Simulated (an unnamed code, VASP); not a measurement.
## KCl in VASP and in the unnamed code

```
K Cl
1.0
     0.00000    3.33291    3.33291
     3.33291    0.00000    3.33291
     3.33291    3.33291    0.00000
K Cl
1 1
Direct
  0.00000 0.00000 0.00000
  0.50000 0.50000 0.50000
```

Change from the starting cell: hydrostatic strain +6.0%.

Alike in both runs: task single point; functional HSE06; k mesh 6 × 6 × 6; no spin polarisation.

|  | VASP | unnamed code |
| --- | --- | --- |
| version | VASP 6.6.1 | unnamed code |
| potentials or method | VASP PAW PBE potentials, release 64 (K_sv, Cl) | plane waves, PAW |
| plane-wave cutoff (eV) | 520 | 420 |
| occupations | gaussian, width 0.01 eV | fixed |
| valence electrons in the cell | 16 | 16 |

```tsv
	VASP	unnamed code	unnamed code less VASP
gap on the k mesh at the Fermi level (eV)	5.91	5.92	+0.002
pressure (GPa)	-1.8	-1.8	0.00
```

The unnamed code's warnings: stress exchange threshold loose, stress scf threshold loose.

How long it took:

|  | VASP | unnamed code |
| --- | --- | --- |
| wall time | not given | 31 s |
| run on | 1 core | 4 threads |
| processor | Intel Xeon Platinum 8259CL (Skylake/Cascade Lake) | not recorded |
| launch command | `mpirun -np 1 vasp_std > vasp.out` | `dft run input.yaml --threads 4 --pin off --max-ram 3686MiB --backend cpu --events-out ev --progress --plain --runs-dir out` |

Each time is that of a single run on a shared host, so it is rough. A time includes anything else that the run computed. The unnamed code was a development build.
